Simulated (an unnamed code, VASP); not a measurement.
# One calculation of BAs, two programs

```
B As
1.0
     0.00000    2.37521    2.37521
     2.37521    0.00000    2.37521
     2.37521    2.37521    0.00000
B As
1 1
Direct
  0.00000 0.00000 0.00000
  0.25000 0.25000 0.25000
```

Alike in both runs: task relaxation of the atoms; functional r2SCAN; k mesh 10 × 10 × 10; occupations fermi-dirac, width 0.02 eV; no spin polarisation.

|  | VASP | unnamed code |
| --- | --- | --- |
| version | VASP 6.6.1 | unnamed code |
| potentials or method | VASP PAW PBE potentials, release 64 (B, As) | PAW plane waves |
| plane-wave cutoff (eV) | 520 | 500 |
| valence electrons in the cell | 8 | 18 |

|  | VASP | unnamed code | unnamed code less VASP |
| --- | --- | --- | --- |
| gap on the k mesh at the Fermi level, each at its own relaxed structure (eV) | 1.35 | 1.35 | 0.000 |

VASP's potentials were made for PBE, not for r2SCAN. VASP's potentials hold 8 valence electrons a cell and the unnamed code's 18, so a difference there can come from the potentials and not from the codes. The unnamed code's warnings: stress scf threshold loose.

Noted on VASP's run: the relaxation stopped at its first step, so nothing moved.

Time and hardware:

- unnamed code: 6.2 s of wall time on 2 threads of an Arm Neoverse V1, started by `dft run input.yaml --threads 2 --pin off --max-ram 5632MiB --backend cpu --events-out ev --progress --plain --runs-dir out`.

Each run was timed once on a host shared with other jobs, which can slow it. The unnamed code's time covers its whole relaxation. The unnamed code was a development build. These times show the scale of the cost.
